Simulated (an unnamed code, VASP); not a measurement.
# SiC: VASP beside the unnamed code

```
Si C
1.0
     3.07536    0.00000    0.00000
    -1.53768    2.66334    0.00000
     0.00000    0.00000    5.09859
Si C
2 2
Cartesian
  0.0000 1.7756 0.0001
  1.5377 0.8878 2.5494
  0.0000 1.7756 1.9119
  1.5377 0.8878 4.4612
```

Change from the starting cell: uniaxial_z strain +1.0%.

Alike in both runs: task single point; functional HSE06; k mesh 6 × 6 × 4; no spin polarisation.

```csv
,VASP,unnamed code
version,VASP 6.6.1,unnamed code
potentials or method,"VASP PAW PBE potentials, release 64 (Si, C)","plane waves, PAW"
plane-wave cutoff (eV),520,420
occupations,"gaussian, width 0.01 eV",fixed
valence electrons in the cell,16,16
```

The unnamed code gave:

| Item | Value |
| --- | --- |
| gap on the k mesh at the Fermi level (eV) | 3.11 |
| pressure (GPa) | -3.4 |
| traceless stress, the component that is largest in VASP (GPa) | -3.74 |
| rms of the force components (eV/Å) | 0.008 |

Question: Which values does VASP return?

Answer: gap on the k mesh at the Fermi level (eV): 3.11; pressure (GPa): -3.7; traceless stress, the component that is largest in VASP (GPa): -3.72; rms of the force components (eV/Å): 0.009.

Atom by atom the forces differ by 0.000 eV/Å (rms over components). The unnamed code's warnings: stress exchange threshold loose, stress scf threshold loose.

Run times:

- unnamed code: 26 s of wall time on 1 NVIDIA H100 GPU, with 2 threads of an AMD EPYC 7R13 (Zen 3).

Each run was timed once on a shared host, so it is rough. A time includes anything else that the run computed. The unnamed code was a development build.
